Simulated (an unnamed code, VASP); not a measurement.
# One calculation of Be3H2, two programs

File INCAR:

```
SYSTEM = Be3H2
PREC = Accurate
ENCUT = 520
EDIFF = 1E-6
ISMEAR = 0
SIGMA = 0.1
LREAL = .False.
LASPH = .True.
NELM = 100
ALGO = Normal
ISIF = 2
LWAVE = .False.
LCHARG = .False.
GGA = PE
NBANDS = 12
```

File KPOINTS:

```
Automatic mesh
0
Gamma
  12 12 12
  0 0 0
```

The input POSCAR:

```
Be3H2
1.0
    1.3012846084      0.7512970190      6.0321142441
   -1.3012846084      0.7512970190      6.0321142441
    0.0000000000     -1.5025940379      6.0321142441
Be H
3 2
Direct
    0.0000000000      0.0000000000      0.0000000000
    0.2095000000      0.2095000000      0.2095000000
    0.7905000000      0.7905000000      0.7905000000
    0.4000000000      0.4000000000      0.4000000000
    0.6000000000      0.6000000000      0.6000000000
```

Input for the unnamed code:

```yaml
crystal:
  lattice:
    - [1.3012846084, 0.751297019, 6.0321142441]
    - [-1.3012846084, 0.751297019, 6.0321142441]
    - [0.0, -1.5025940379, 6.0321142441]
  atoms:
    - { symbol: Be, position: [0.0, 0.0, 0.0] }
    - { symbol: Be, position: [0.2095, 0.2095, 0.2095] }
    - { symbol: Be, position: [0.7905, 0.7905, 0.7905] }
    - { symbol: H, position: [0.4, 0.4, 0.4] }
    - { symbol: H, position: [0.6, 0.6, 0.6] }
basis:
  ecutwfc: 420
kpoints:
  mp_grid: { grid: [12, 12, 12] }
hamiltonian:
  xc: pbe
scf:
  occupations: { method: gaussian, width: 0.1 }
  lower_state_search: "off"
output:
  forces: true
  stress: true
  eigenvalues: true
```

Alike in both runs: task single point; functional PBE; k mesh 12 × 12 × 12; occupations gaussian, width 0.1 eV; no spin polarisation.

|  | VASP | unnamed code |
| --- | --- | --- |
| version | VASP 6.6.1 | unnamed code |
| potentials or method | VASP PAW PBE potentials, release 64 (Be, H) | scalar-relativistic, plane waves, PAW |
| plane-wave cutoff (eV) | 520 | 420 |
| valence electrons in the cell | 8 | 8 |

VASP gave:

* gap on the k mesh at the Fermi level (eV): none
* pressure (GPa): -8.9
* traceless stress, the component that is largest in VASP (GPa): 5.75
* rms of the force components (eV/Å): 0.327

**Question.** What did the unnamed code give for the same quantities?

**Answer.** gap on the k mesh at the Fermi level (eV): none; pressure (GPa): -8.9; traceless stress, the component that is largest in VASP (GPa): 5.76; rms of the force components (eV/Å): 0.325.

Atom by atom the forces differ by 0.003 eV/Å (rms over components). A gap of «none» marks a metal or a gap that the smearing closes.

Time and hardware:

|  | unnamed code | VASP |
| --- | --- | --- |
| wall time | 1.8 s | not given |
| run on | 1 thread | 1 core |
| processor | Intel Xeon 6975P-C (Granite Rapids) | Intel Xeon 8259CL |
| launch command | `dft run input.yaml --threads 1 --pin off --max-ram 2560MiB --backend cpu --events-out ev --progress --plain --runs-dir out` | `mpirun -np 1 vasp_std > vasp.out` |

Each time is that of a single run on a shared host, so it is rough. A time includes anything else that the run computed. The unnamed code was a development build. These times show the scale of the cost.
